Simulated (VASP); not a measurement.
# CoSi (P2_13) in VASP: further runs

Runs on CoSi. Level: r2SCAN. Tasks: single point.

Everything below comes from runs of VASP 6.6.1. Logs are shortened: lines on timing, memory, paths and dates and some standing lists are left out, and cuts for length are marked.

### 1 The cell of the first run

It takes space group P2_13 (No. 198, cubic). Conventional cell: a = 4.469 Å, b = 4.469 Å, c = 4.469 Å, α = 90.00°, β = 90.00°, γ = 90.00°. Within 3.1 Å of Co (site symmetry 3) lie 7 Si at 2.32 to 2.47 Å and 6 Co at 2.75 Å. Si (site symmetry 3) has 7 Co at 2.32 to 2.47 Å and 6 Si at 2.77 Å within 3.1 Å.

### 2 Single point, r2SCAN (11.16 Å³/atom)

File POSCAR:

```
CoSi
1.0
    4.4690221407      0.0000000000      0.0000000000
    0.0000000000      4.4690221407      0.0000000000
    0.0000000000      0.0000000000      4.4690221407
Co Si
4 4
Direct
    0.1430001306      0.1430001306      0.1430001306
    0.3569998694      0.8569998694      0.6430001306
    0.6430001306      0.3569998694      0.8569998694
    0.8569998694      0.6430001306      0.3569998694
    0.8427470909      0.8427470909      0.8427470909
    0.6572529091      0.1572529091      0.3427470909
    0.3427470909      0.6572529091      0.1572529091
    0.1572529091      0.3427470909      0.6572529091
```

File INCAR.step1:

```
SYSTEM = CoSi
  PREC = Accurate
  ENCUT = 520
  ISMEAR = 0
  SIGMA = 0.1
  LREAL = .False.
  LASPH = .True.
  NELM = 100
  NBANDS = 36
  GGA = PE
  ALGO = Normal
  EDIFF = 1E-4
  LWAVE = .True.
  LCHARG = .False.
```

File INCAR.step2:

```
SYSTEM = CoSi
  PREC = Accurate
  ENCUT = 520
  EDIFF = 1E-6
  ISMEAR = 0
  SIGMA = 0.1
  LREAL = .False.
  LASPH = .True.
  NELM = 100
  ALGO = Normal
  ISIF = 2
  LWAVE = .False.
  LCHARG = .True.
  METAGGA = R2SCAN
  LMIXTAU = .True.
  LELF = .True.
  LVHAR = .True.
  NBANDS = 36
  ISTART = 1
```

File KPOINTS:

```
Automatic mesh
0
Gamma
  8 8 8
  0 0 0
```

Potentials or basis: VASP PAW PBE potentials, release 64 (Co, Si).

Started as:

```sh
> cat potpaw_PBE.64/Co/POTCAR potpaw_PBE.64/Si/POTCAR > POTCAR
> cp INCAR.step1 INCAR
> mpirun -np 1 vasp_std > vasp.out
> cp INCAR.step2 INCAR
> mpirun -np 1 vasp_std > vasp.out
```

OUTCAR:

```text
SYSTEM = CoSi
   PREC = Accurate
   ENCUT = 520
   EDIFF = 1E-6
   ISMEAR = 0
   LREAL = .False.
   LASPH = .True.
   NELM = 100
   ISIF = 2
   METAGGA = R2SCAN
   ISTART = 1

 ion  position               nearest neighbor table
   1  0.143  0.143  0.143-   5 2.32   6 2.35   7 2.35   8 2.35   7 2.47   8 2.47   6 2.47   3 2.75
                             4 2.75   2 2.75   2 2.75   4 2.75   3 2.75
   2  0.357  0.857  0.643-   6 2.32   5 2.35   7 2.35   8 2.35   7 2.47   8 2.47   5 2.47   1 2.75
                             1 2.75   3 2.75   3 2.75   4 2.75   4 2.75
   3  0.643  0.357  0.857-   7 2.32   6 2.35   5 2.35   8 2.35   8 2.47   6 2.47   5 2.47   1 2.75
                             4 2.75   2 2.75   2 2.75   4 2.75   1 2.75
   4  0.857  0.643  0.357-   8 2.32   6 2.35   7 2.35   5 2.35   6 2.47   5 2.47   7 2.47   1 2.75
                             3 2.75   2 2.75   1 2.75   2 2.75   3 2.75
   5  0.843  0.843  0.843-   1 2.32   2 2.35   3 2.35   4 2.35   3 2.47   4 2.47   2 2.47   6 2.77
                             7 2.77   8 2.77   6 2.77   8 2.77   7 2.77
   6  0.657  0.157  0.343-   2 2.32   1 2.35   3 2.35   4 2.35   3 2.47   4 2.47   1 2.47   8 2.77
                             5 2.77   5 2.77   7 2.77   7 2.77   8 2.77
   7  0.343  0.657  0.157-   3 2.32   2 2.35   1 2.35   4 2.35   4 2.47   2 2.47   1 2.47   8 2.77
                             5 2.77   8 2.77   6 2.77   6 2.77   5 2.77
   8  0.157  0.343  0.657-   4 2.32   2 2.35   3 2.35   1 2.35   2 2.47   1 2.47   3 2.47   7 2.77
                             5 2.77   7 2.77   5 2.77   6 2.77   6 2.77

  LATTYP: Found a simple cubic cell.
 ALAT       =     4.4690221407

  Lattice vectors:

 A1 = (   4.4690221407,   0.0000000000,   0.0000000000)
 A2 = (   0.0000000000,   4.4690221407,   0.0000000000)
 A3 = (   0.0000000000,   0.0000000000,   4.4690221407)

Analysis of symmetry for initial positions (statically):
=====================================================================
 Subroutine PRICEL returns:
 Original cell was already a primitive cell.

 Routine SETGRP: Setting up the symmetry group for a
 simple cubic supercell.

 Subroutine GETGRP returns: Found 12 space group operations
 (whereof  3 operations were pure point group operations)
 out of a pool of 48 trial point group operations.

The static configuration has the point symmetry C_3 .
 The point group associated with its full space group is T   .

Analysis of symmetry for dynamics (positions and initial velocities):
=====================================================================
 Subroutine PRICEL returns:
 Original cell was already a primitive cell.

 Routine SETGRP: Setting up the symmetry group for a
 simple cubic supercell.

 Subroutine GETGRP returns: Found 12 space group operations
 (whereof  3 operations were pure point group operations)
 out of a pool of 48 trial point group operations.

The dynamic configuration has the point symmetry C_3 .
 The point group associated with its full space group is T   .

 Subroutine INISYM returns: Found 12 space group operations
 (whereof  3 operations are pure point group operations),
 and found     1 'primitive' translations

----------------------------------------------------------------------------------------

                                     Primitive cell

  volume of cell :      89.2560

  direct lattice vectors                    reciprocal lattice vectors
     4.469022141  0.000000000  0.000000000     0.223762597  0.000000000  0.000000000
     0.000000000  4.469022141  0.000000000     0.000000000  0.223762597  0.000000000
     0.000000000  0.000000000  4.469022141     0.000000000  0.000000000  0.223762597

  length of vectors
     4.469022141  4.469022141  4.469022141     0.223762597  0.223762597  0.223762597

  position of ions in fractional coordinates (direct lattice)
     0.143000131  0.143000131  0.143000131
     0.356999869  0.856999869  0.643000131
     0.643000131  0.356999869  0.856999869
     0.856999869  0.643000131  0.356999869
     0.842747091  0.842747091  0.842747091
     0.657252909  0.157252909  0.342747091
     0.342747091  0.657252909  0.157252909
     0.157252909  0.342747091  0.657252909

  ion indices of the primitive-cell ions
   primitive index   ion index
                 1           1
                 2           2
                 3           3
                 4           4
                 5           5
                 6           6
                 7           7
                 8           8

----------------------------------------------------------------------------------------

 KPOINTS: Automatic mesh

Automatic generation of k-mesh.
 Grid dimensions read from file:
 generate k-points for:    8    8    8

 Generating k-lattice:

  Cartesian coordinates                     Fractional coordinates (reciprocal lattice)
     0.027970325  0.000000000  0.000000000     0.125000000  0.000000000  0.000000000
     0.000000000  0.027970325  0.000000000     0.000000000  0.125000000  0.000000000
     0.000000000  0.000000000  0.027970325     0.000000000  0.000000000  0.125000000

  Length of vectors
     0.027970325  0.027970325  0.027970325

  Shift w.r.t. Gamma in fractional coordinates (k-lattice)
     0.000000000  0.000000000  0.000000000

 Subroutine IBZKPT returns following result:
 ===========================================

 Found     45 irreducible k-points:

 Following reciprocal coordinates:
            Coordinates               Weight
  0.000000  0.000000  0.000000      1.000000
  0.125000  0.000000  0.000000      6.000000
  0.250000  0.000000  0.000000      6.000000
  0.375000  0.000000  0.000000      6.000000
  0.500000  0.000000  0.000000      3.000000
  0.125000  0.125000  0.000000     12.000000
[... 16 lines left out ...]
  0.250000  0.125000  0.125000     24.000000
  0.375000  0.125000  0.125000     24.000000
 [... further k-points ...]
   k-points           NKPTS =     45   k-points in BZ     NKDIM =     45   number of bands    NBANDS=     36
   number of dos      NEDOS =    301   number of ions     NIONS =      8
   total plane-waves  NPLWV =  46656
   dimension x,y,z NGX =    36 NGY =   36 NGZ =   36
   dimension x,y,z NGXF=    72 NGYF=   72 NGZF=   72
   ions per type =               4   4
   NGX,Y,Z   is equivalent  to a cutoff of  13.39, 13.39, 13.39 a.u.
   NGXF,Y,Z  is equivalent  to a cutoff of  26.78, 26.78, 26.78 a.u.
 SYSTEM =  CoSi
   PREC   = accura    normal or accurate (medium, high low for compatibility)
   ISTART =      1    job   : 0-new  1-cont  2-samecut
   ICHARG =      0    charge: 1-file 2-atom 10-const
   ISPIN  =      1    spin polarized calculation?
   LNONCOLLINEAR =      F non collinear calculations
   LSORBIT =      F    spin-orbit coupling
   LASPH  =      T    aspherical Exc in radial PAW
   ENCUT  =  520.0 eV  38.22 Ry    6.18 a.u.   8.31  8.31  8.31*2*pi/ulx,y,z
   NELM   =    100;   NELMIN=  2; NELMDL=  0     # of ELM steps
   EDIFF  = 0.1E-05   stopping-criterion for ELM
   LREAL  =      F    real-space projection
[... 7 lines left out ...]
   TEBEG  =    0.0;   TEEND  =   0.0 temperature during run
   PSTRESS=    0.0 pullay stress
   NELECT =      52.0000    total number of electrons
   NUPDOWN=      -1.0000    fix difference up-down
   EMIN   =  10.00;   EMAX   =-10.00  energy-range for DOS
   EFERMI =   0.00;   METHOD = LEGACY
   ISMEAR =     0;   SIGMA  =   0.10  broadening in eV -4-tet -1-fermi 0-gaus
   EFERMI_NEDOS =   21; number of points for ismear=-14 and -15
   IALGO  =     38    algorithm
   IMIX   =      4    mixing-type and parameters
     AMIX     =   0.40;   BMIX     =  1.00
     AMIX_MAG =   1.60;   BMIX_MAG =  1.00
  volume/ion in A,a.u.               =      11.16        75.29
  Fermi-wavevector in a.u.,A,eV,Ry     =   1.367299  2.583820 25.436174  1.869506
  Thomas-Fermi vector in A             =   2.493364
   LORBIT       =      0    0 simple, 1 ext, 2 COOP (PROOUT), +10 PAW based schemes
   METAGGA = R2SCAN    functional components
   LHFCALC =     F    Hartree Fock is set to
   AEXX    =    0.0000 exact exchange contribution
   IVDW    =     0    specifies the selected vdW correction
   LEPSILON=     F    determine dielectric tensor
   LRPA    =     F    only Hartree local field effects (RPA)
 non-spin polarized calculation
 Gauss-broadening in eV      SIGMA  =   0.10
  energy-cutoff  :      520.00
  volume of cell :       89.26
 maximum number of plane-waves:      2469
 NGX is ok and might be reduce to    36
   NGX = 17   NGY = 17   NGZ = 17

 number of electron      52.0000009 magnetization

 Free energy of the ion-electron system (eV)
  ---------------------------------------------------
  ext. energy  EPLUGINS =         0.00000000
  ---------------------------------------------------
  free energy    TOTEN  =       -91.76212527 eV

  energy without entropy =      -91.75548068  energy(sigma->0) =      -91.75880297

 E-fermi :  11.6655     XC(G=0): -13.7569

 val. band max:       11.6566410694   @ k =   0.5000   0.5000   0.3750
 cond. band min:      11.7918779101   @ k =   0.5000   0.3750   0.3750
 fundamental gap:      0.1352368407
 Fermi energy:        11.6654767471

 k-point     1 :       0.0000    0.0000    0.0000
  band No.  band energies     occupation
      1      -2.5628      2.00000
      2       3.1683      2.00000
      3       3.1683      2.00000
      4       3.1683      2.00000
      5       5.9454      2.00000
      6       5.9454      2.00000
[... 28 lines left out ...]
     35      15.2508      0.00000
     36      16.7363      0.00000

 k-point     2 :       0.1250    0.0000    0.0000
  band No.  band energies     occupation
      1      -2.4424      2.00000
      2       2.3310      2.00000
      3       3.2474      2.00000
      4       3.7716      2.00000
      5       5.4907      2.00000
      6       6.0173      2.00000
[... 28 lines left out ...]
     35      15.7311      0.00000
     36      17.1423      0.00000
[... 817 lines left out ...]
     35      16.3001      0.00000
     36      16.8940      0.00000

 k-point    24 :       0.3750    0.1250    0.1250
  band No.  band energies     occupation
      1      -1.2722      2.00000
      2       0.4345      2.00000
      3       3.1981      2.00000
      4       4.1950      2.00000
      5       5.0565      2.00000
      6       5.8362      2.00000
[... 28 lines left out ...]
     35      16.6476      0.00000
     36      17.4798      0.00000

 [... further k-points ...]

------------------------ aborting loop because EDIFF is reached ----------------------------------------

  FORCE on cell =-STRESS in cart. coord.  units (eV):
  Direction    XX          YY          ZZ          XY          YZ          ZX
  --------------------------------------------------------------------------------------
  -------------------------------------------------------------------------------------
  Total       -6.8831202     -6.8831202     -6.8831202     -0.0000000      0.0000000      0.0000000
  in kB     -123.5544577   -123.5544577   -123.5544577     -0.0000000      0.0000000      0.0000000
  external PRESSURE =    -123.5544577 kB  Pullay stress =       0.0000000 kB

 VOLUME and BASIS-vectors are now :
 -----------------------------------------------------------------------------
  energy-cutoff  :      520.00
  volume of cell :       89.26
      direct lattice vectors                 reciprocal lattice vectors
     4.469022141  0.000000000  0.000000000     0.223762597  0.000000000  0.000000000
     0.000000000  4.469022141  0.000000000     0.000000000  0.223762597  0.000000000
     0.000000000  0.000000000  4.469022141     0.000000000  0.000000000  0.223762597

 POSITION                                       TOTAL-FORCE (eV/Angst)
 -----------------------------------------------------------------------------------
      0.63907      0.63907      0.63907         0.005858      0.005858      0.005858
      1.59544      3.82995      2.87358        -0.005858     -0.005858      0.005858
      2.87358      1.59544      3.82995         0.005858     -0.005858     -0.005858
      3.82995      2.87358      1.59544        -0.005858      0.005858     -0.005858
      3.76626      3.76626      3.76626        -0.004582     -0.004582     -0.004582
      2.93728      0.70277      1.53174         0.004582      0.004582     -0.004582
      1.53174      2.93728      0.70277        -0.004582      0.004582      0.004582
      0.70277      1.53174      2.93728         0.004582     -0.004582      0.004582
 -----------------------------------------------------------------------------------
    total drift:                               -0.000000      0.000000      0.000000

  FREE ENERGIE OF THE ION-ELECTRON SYSTEM (eV)
  ---------------------------------------------------
  free  energy   TOTEN  =       -91.7621252681 eV

  energy  without entropy=      -91.7554806788  energy(sigma->0) =      -91.75880297
```

It took 11 min on 1 thread of Intel Xeon 8259CL, shared host; peak memory 0.29 GiB.

Results:

* Free energy: -91.7621 eV
* Pressure: -12.4 GPa
* Largest force: 0.010 eV/Å
* Band gap on the k mesh: zero (bands 26 and 27 overlap by 0.18 eV)

Forces in eV/Å, atoms in the order of the input:
```
Co   0.006  0.006  0.006
Co  -0.006 -0.006  0.006
Co   0.006 -0.006 -0.006
Co  -0.006  0.006 -0.006
Si  -0.005 -0.005 -0.005
Si   0.005  0.005 -0.005
Si  -0.005  0.005  0.005
Si   0.005 -0.005  0.005
```

Levels at points of the mesh, in eV from the Fermi level:
```tsv
k point	band 22	band 23	band 24	band 25	band 26	band 27	band 28	band 29	band 30	band 31
(0.00, 0.00, 0.00)	-0.97	-0.84	-0.84	-0.03	-0.03	-0.03	2.55	2.55	2.55	2.95
(0.50, 0.00, 0.00)	-1.09	-0.71	-0.71	-0.49	-0.49	0.99	0.99	1.48	1.48	4.36
(0.50, 0.50, 0.00)	-1.54	-1.06	-1.06	-0.06	-0.06	0.58	0.58	2.03	2.03	2.52
(0.50, 0.50, 0.50)	-1.26	-1.26	-1.26	-0.22	-0.22	-0.22	-0.22	5.63	5.63	5.63
```

Caveat: the cell stands under tension; the PAW data sets were made with another functional, which shifts forces and pressure a little; the run has no spin polarisation. Spin polarisation is off, so any magnetic state and its effect on volume and gap are missing.

(Part 1 of 2 ends here.)

The gap in the log of VASP goes by the Fermi energy; the results here count the filled bands.